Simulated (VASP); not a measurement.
# Hf11Si13 in VASP: single point with PBE

Aim: the single point of Hf11Si13 with PBE.

Everything below comes from runs of VASP 6.6.1. Logs are shortened: lines on timing, memory, paths and dates and some standing lists are left out, and cuts for length are marked.

## (1) The cell of the first run

The cell holds a disordered packing, 24 atoms: a = 7.744 Å, b = 7.903 Å, c = 7.870 Å, α = 89.84°, β = 86.91°, γ = 91.12°.

## (2) Single point, PBE

Input file INCAR:

```
PREC = Accurate
ENCUT = 400
EDIFF = 1E-6
ISMEAR = -1
SIGMA = 0.2577
LREAL = False
LASPH = True
NELM = 120
ALGO = Normal
ISIF = 2
LWAVE = False
LCHARG = False
GGA = PE
NBANDS = 99
ISYM = 0
GGA_COMPAT = False
```

Input file KPOINTS:

```
Automatic mesh
0
Gamma
  1 1 1
  0.25 0.25 0.25
```

Input file POSCAR:

```
Hf11Si13
1.0
    7.7410930000     -0.0769270000      0.2103670000
   -0.0769270000      7.9026600000      0.0117030000
    0.2103670000      0.0117030000      7.8669780000
Si Hf
13 11
Direct
    0.5555608931      0.9980286280      0.7702910053
    0.8949103004      0.3803420243      0.2209743388
    0.7900527585     -0.0712673885      0.6173912033
    0.1040063526      0.5217296148      0.6594154317
    0.6534590684      0.9760326613      0.1146179977
    0.8142208286      0.6068436029      0.7828675657
    0.7444984680      0.3897612312      0.6288594826
    0.2571139021      0.2054276181      0.3015791579
    0.9791593198      0.3481876935      0.9312852217
    0.4719843738      0.6157561700      0.1673662833
    0.9656479325      0.2320777740      0.4816420658
    0.9546301378      1.0438592340      0.9953190459
    0.4868462515      0.5181473660      0.4927931330
    0.4748076286      0.8693496463      0.4245791897
    0.2899618308      0.2240678791      0.6862025460
    0.8672966272      0.6855210949      0.1004351044
    1.0492669662      0.9429583293      0.3004263409
    0.2292278743      0.5192204401      0.3344620492
    0.0791533851      0.8391106114      0.7159846676
    0.8278473434      0.6357004168      0.4556572595
    0.3149205942      1.0353580241      0.0271258296
    0.6169834687      0.2305196755      0.3674329923
    0.4028049023      0.6229036689      0.7911359736
    0.5911114426      0.3442144788      0.9377456397
```

Potentials or basis: VASP PAW PBE potentials, release 64 (Si, Hf_pv).

Run with:

```
$ cat potpaw_PBE.64/Si/POTCAR potpaw_PBE.64/Hf_pv/POTCAR > POTCAR
$ mpirun -np 1 vasp_std > vasp.out
```

OUTCAR:

```text
PREC = Accurate
   ENCUT = 400
   EDIFF = 1E-6
   ISMEAR = -1
   LREAL = False
   LASPH = True
   NELM = 120
   ISIF = 2
   GGA = PE
   ISYM = 0

 ion  position               nearest neighbor table
   1  0.556  0.998  0.770-   3 2.20  21 2.70  15 2.85   5 2.86  14 3.00  24 3.05  23 3.17
   2  0.895  0.380  0.221-   9 2.35  11 2.45  16 2.61  22 2.64  20 2.78  18 2.97  24 3.34
   3  0.790  0.929  0.617-   1 2.20  19 2.52  20 2.66   6 2.87  11 2.91  14 2.97  17 3.12  22 3.43

   4  0.104  0.522  0.659-   6 2.50  19 2.56   9 2.67  18 2.69  23 2.69  15 2.80  20 2.90  11 2.90
                             7 2.98
   5  0.653  0.976  0.115-  12 2.51  21 2.79  22 2.84  14 2.86  16 2.86   1 2.86  24 3.28  17 3.48

   6  0.814  0.607  0.783-   7 2.18   4 2.50  20 2.58  16 2.63   9 2.72  19 2.75   3 2.87  24 2.90
                            23 3.19
   7  0.744  0.390  0.629-   6 2.18  11 2.39  20 2.43  13 2.54  22 2.64  24 2.67   4 2.98   9 3.09
                            23 3.45
   8  0.257  0.205  0.302-  18 2.51  21 2.57  17 2.60  11 2.61  22 2.87  15 3.05  14 3.34
   9  0.979  0.348  0.931-   2 2.35  12 2.46   4 2.67   6 2.72  24 3.00   7 3.09  16 3.10  15 3.17

  10  0.472  0.616  0.167-  18 2.35  13 2.68  14 2.85  24 2.94  23 3.04  16 3.12
  11  0.966  0.232  0.482-   7 2.39   2 2.45   8 2.61  17 2.77  22 2.89   4 2.90   3 2.91  15 3.06
                            18 3.19  20 3.39
  12  0.955  0.044  0.995-   9 2.46   5 2.51  17 2.67  21 2.82  19 2.87  16 3.00
  13  0.487  0.518  0.493-  18 2.41   7 2.54  23 2.55  22 2.67  10 2.68  20 2.78  14 2.83  15 3.10

  14  0.475  0.869  0.425-  13 2.83  10 2.85   5 2.86   3 2.97   1 3.00  22 3.06   8 3.34  20 3.35
                            18 3.42  23 3.49  17 3.55  21 3.67  19 3.73  15 3.74
  15  0.290  0.224  0.686-   4 2.80   1 2.85   8 3.05  11 3.06  21 3.08  13 3.10   9 3.17  24 3.27
                            23 3.37  19 3.43  22 3.47  18 3.67  14 3.74
  16  0.867  0.686  0.100-   2 2.61   6 2.63  20 2.82   5 2.86  17 2.96  12 3.00   9 3.10  10 3.12
                            19 3.56  24 3.68  18 3.70
  17  0.049  0.943  0.300-   8 2.60  12 2.67  11 2.77  16 2.96  21 2.97   3 3.12  20 3.15  19 3.39
                             5 3.48  14 3.55  18 3.67
  18  0.229  0.519  0.334-  10 2.35  13 2.41   8 2.51   4 2.69   2 2.97  11 3.19  20 3.35  14 3.42
                            17 3.67  15 3.67  16 3.70  22 3.83
  19  0.079  0.839  0.716-   3 2.52   4 2.56   6 2.75  12 2.87  23 3.14  20 3.30  17 3.39  15 3.43
                            21 3.48  16 3.56  14 3.73
  20  0.828  0.636  0.456-   7 2.43   6 2.58   3 2.66   2 2.78  13 2.78  16 2.82   4 2.90  17 3.15
                            19 3.30  14 3.35  18 3.35  11 3.39  22 3.65
  21  0.315  0.035  0.027-   8 2.57   1 2.70   5 2.79  12 2.82  17 2.97  15 3.08  24 3.26  19 3.48
                            14 3.67  23 3.81
  22  0.617  0.231  0.367-   7 2.64   2 2.64  13 2.67   5 2.84   8 2.87  11 2.89  14 3.06   3 3.43
                            15 3.47  24 3.51  20 3.65  18 3.83
  23  0.403  0.623  0.791-  13 2.55   4 2.69  24 2.93  10 3.04  19 3.14   1 3.17   6 3.19  15 3.37
                             7 3.45  14 3.49  21 3.81
  24  0.591  0.344  0.938-   7 2.67   6 2.90  23 2.93  10 2.94   9 3.00   1 3.05  21 3.26  15 3.27
                             5 3.28   2 3.34  22 3.51  16 3.68

IMPORTANT INFORMATION: All symmetrisations will be switched off!
NOSYMM: (Re-)initialisation of all symmetry stuff for point group C_1.

----------------------------------------------------------------------------------------

                                     Primitive cell

  volume of cell :     480.8664

  direct lattice vectors                    reciprocal lattice vectors
     7.741093000 -0.076927000  0.210367000     0.129287284  0.001263646 -0.003459088
    -0.076927000  7.902660000  0.011703000     0.001263646  0.126552301 -0.000222051
     0.210367000  0.011703000  7.866978000    -0.003459088 -0.000222051  0.127206441

  length of vectors
     7.744332952  7.903043072  7.869798859     0.129339722  0.126558805  0.127253658

  position of ions in fractional coordinates (direct lattice)
     0.555560893  0.998028628  0.770291005
     0.894910300  0.380342024  0.220974339
     0.790052759  0.928732612  0.617391203
     0.104006353  0.521729615  0.659415432
     0.653459068  0.976032661  0.114617998
     0.814220829  0.606843603  0.782867566
[... 16 lines left out ...]
     0.402804902  0.622903669  0.791135974
     0.591111443  0.344214479  0.937745640

  ion indices of the primitive-cell ions
   primitive index   ion index
                 1           1
                 2           2
                 3           3
                 4           4
                 5           5
                 6           6
[... 16 lines left out ...]
                23          23
                24          24

----------------------------------------------------------------------------------------

 KPOINTS: Automatic mesh

Automatic generation of k-mesh.
 Grid dimensions read from file:
 generate k-points for:    1    1    1

 Generating k-lattice:

  Cartesian coordinates                     Fractional coordinates (reciprocal lattice)
     0.129287284  0.001263646 -0.003459088     1.000000000 -0.000000000  0.000000000
     0.001263646  0.126552301 -0.000222051    -0.000000000  1.000000000  0.000000000
    -0.003459088 -0.000222051  0.127206441     0.000000000  0.000000000  1.000000000

  Length of vectors
     0.129339722  0.126558805  0.127253658

  Shift w.r.t. Gamma in fractional coordinates (k-lattice)
     0.250000000  0.250000000  0.250000000

 Subroutine IBZKPT returns following result:
 ===========================================

 Found      1 irreducible k-points:

 Following reciprocal coordinates:
            Coordinates               Weight
  0.250000  0.250000  0.250000      2.000000
   k-points           NKPTS =      1   k-points in BZ     NKDIM =      1   number of bands    NBANDS=     99
   number of dos      NEDOS =    301   number of ions     NIONS =     24
   total plane-waves  NPLWV = 157464
   dimension x,y,z NGX =    54 NGY =   54 NGZ =   54
   dimension x,y,z NGXF=   108 NGYF=  108 NGZF=  108
   ions per type =              13  11
   NGX,Y,Z   is equivalent  to a cutoff of  11.59, 11.36, 11.41 a.u.
   NGXF,Y,Z  is equivalent  to a cutoff of  23.18, 22.72, 22.81 a.u.
 SYSTEM =  unknown system
   PREC   = accura    normal or accurate (medium, high low for compatibility)
   ISTART =      0    job   : 0-new  1-cont  2-samecut
   ICHARG =      2    charge: 1-file 2-atom 10-const
   ISPIN  =      1    spin polarized calculation?
   LNONCOLLINEAR =      F non collinear calculations
   LSORBIT =      F    spin-orbit coupling
   LASPH  =      T    aspherical Exc in radial PAW
   ENCUT  =  400.0 eV  29.40 Ry    5.42 a.u.  12.63 12.89 12.83*2*pi/ulx,y,z
   NELM   =    120;   NELMIN=  2; NELMDL= -5     # of ELM steps
   EDIFF  = 0.1E-05   stopping-criterion for ELM
   LREAL  =      F    real-space projection
   EDIFFG = 0.1E-04   stopping-criterion for IOM
   NSW    =      0    number of steps for IOM
   IBRION =     -1    ionic relax: 0-MD 1-quasi-New 2-CG
   NFREE  =      0    steps in history (QN), initial steepest desc. (CG)
   ISIF   =      2    stress and relaxation
   ISYM   =      0    0-nonsym 1-usesym 2-fastsym
   POTIM  = 0.5000    time-step for ionic-motion
   TEBEG  =    0.0;   TEEND  =   0.0 temperature during run
   PSTRESS=    0.0 pullay stress
   NELECT =     162.0000    total number of electrons
   NUPDOWN=      -1.0000    fix difference up-down
   EMIN   =  10.00;   EMAX   =-10.00  energy-range for DOS
   EFERMI =   0.00;   METHOD = LEGACY
   ISMEAR =    -1;   SIGMA  =   0.26  broadening in eV -4-tet -1-fermi 0-gaus
   EFERMI_NEDOS =   21; number of points for ismear=-14 and -15
   IALGO  =     38    algorithm
   IMIX   =      4    mixing-type and parameters
     AMIX     =   0.40;   BMIX     =  1.00
     AMIX_MAG =   1.60;   BMIX_MAG =  1.00
  volume/ion in A,a.u.               =      20.04       135.21
  Fermi-wavevector in a.u.,A,eV,Ry     =   1.139126  2.152636 17.655022  1.297608
  Thomas-Fermi vector in A             =   2.275830
   LORBIT       =      0    0 simple, 1 ext, 2 COOP (PROOUT), +10 PAW based schemes
   GGA     = PE    functional components
   LHFCALC =     F    Hartree Fock is set to
   AEXX    =    0.0000 exact exchange contribution
   IVDW    =     0    specifies the selected vdW correction
   LEPSILON=     F    determine dielectric tensor
   LRPA    =     F    only Hartree local field effects (RPA)
 non-spin polarized calculation
  energy-cutoff  :      400.00
  volume of cell :      480.87
 maximum number of plane-waves:      8741
 NGX is ok and might be reduce to    50

 number of electron     161.9999997 magnetization

 Free energy of the ion-electron system (eV)
  ---------------------------------------------------
  ext. energy  EPLUGINS =         0.00000000
  ---------------------------------------------------
  free energy    TOTEN  =      -178.58116528 eV

  energy without entropy =     -174.80158781  energy(sigma->0) =     -176.69137654

 E-fermi :   5.9451     XC(G=0): -10.6555

 val. band max:        5.9156775807   @ k =   0.2500   0.2500   0.2500
 cond. band min:       5.9937030134   @ k =   0.2500   0.2500   0.2500
 fundamental gap:      0.0780254327
 Fermi energy:         5.9450622293

 k-point     1 :       0.2500    0.2500    0.2500
  band No.  band energies     occupation
      1     -25.1686      2.00000
      2     -25.1623      2.00000
      3     -25.1446      2.00000
      4     -25.1278      2.00000
      5     -25.1047      2.00000
      6     -25.0842      2.00000
[... 85 lines left out ...]
     92       7.2407      0.01302
     93       7.3001      0.01036
 [bands above 93 left out]

------------------------ aborting loop because EDIFF is reached ----------------------------------------

  FORCE on cell =-STRESS in cart. coord.  units (eV):
  Direction    XX          YY          ZZ          XY          YZ          ZX
  --------------------------------------------------------------------------------------
  -------------------------------------------------------------------------------------
  Total       -9.4944458      1.1864213      5.1177989      5.0101040      2.5425516     -5.8161458
  in kB      -31.6341186      3.9529841     17.0517649     16.6929409      8.4714139    -19.3785556
  external PRESSURE =      -3.5431232 kB  Pullay stress =       0.0000000 kB

 VOLUME and BASIS-vectors are now :
 -----------------------------------------------------------------------------
  energy-cutoff  :      400.00
  volume of cell :      480.87
      direct lattice vectors                 reciprocal lattice vectors
     7.741093000 -0.076927000  0.210367000     0.129287284  0.001263646 -0.003459088
    -0.076927000  7.902660000  0.011703000     0.001263646  0.126552301 -0.000222051
     0.210367000  0.011703000  7.866978000    -0.003459088 -0.000222051  0.127206441

 POSITION                                       TOTAL-FORCE (eV/Angst)
 -----------------------------------------------------------------------------------
      4.38592      7.85336      6.18841        -1.699230      0.255341      0.097822
      6.94481      2.93946      1.93111         0.061038     -0.180690      0.111879
      6.17431      7.28591      5.03407        -0.385703      0.389158     -1.617216
      0.90371      4.12277      5.21559        -0.032317     -0.772860      0.164334
      5.00752      7.66433      1.05059         0.089063      0.302279      0.200456
      6.42097      4.74221      6.33719         0.008262      1.583072      1.917679
[... 16 lines left out ...]
      3.23666      4.90087      6.31588         0.271216      1.360751      0.764526
      4.74664      2.68571      7.50560         0.657020     -0.473916      1.393649
 -----------------------------------------------------------------------------------
    total drift:                                0.000459      0.000087     -0.000313

  FREE ENERGIE OF THE ION-ELECTRON SYSTEM (eV)
  ---------------------------------------------------
  free  energy   TOTEN  =      -178.5811652804 eV

  energy  without entropy=     -174.8015878073  energy(sigma->0) =     -176.69137654
```

Wall time 3.5 min (1 thread of Intel Xeon 8481C, shared host); peak memory 0.36 GiB.

What came out:

```
Free energy   : -178.5812 eV
Pressure      : -0.4 GPa
Largest force : 4.753 eV/Å
```

Forces in eV/Å, atoms in the order of the input:
```
Si  -1.699  0.255  0.098
Si   0.061 -0.181  0.112
Si  -0.386  0.389 -1.617
Si  -0.032 -0.773  0.164
Si   0.089  0.302  0.200
Si   0.008  1.583  1.918
Si  -1.773 -3.230  1.216
Si   0.727 -0.797  0.903
Si   0.519 -0.321 -0.917
Si   3.507  0.825 -1.910
Si   0.766 -0.510  0.299
Si   0.103 -0.043 -0.945
Si   1.868  0.111  0.372
Hf  -0.160 -0.325  0.213
Hf  -0.576  0.585 -0.860
Hf  -0.952  0.609 -1.843
Hf  -1.006 -0.089  1.972
Hf  -4.677  0.633  0.565
Hf   1.536  0.537  0.607
Hf   0.866  0.679 -1.482
Hf   0.507 -0.870 -0.564
Hf  -0.223 -0.257 -0.659
Hf   0.271  1.361  0.765
Hf   0.657 -0.474  1.394
```

Caveat: the k points lie up to 0.81 Å⁻¹ apart, too coarse for converged energies, forces and pressures; the atoms stand as in a frame of molecular dynamics; so wide a smearing shifts energies and pressures; spin-orbit coupling is left out, which moves the levels of the heavy elements.
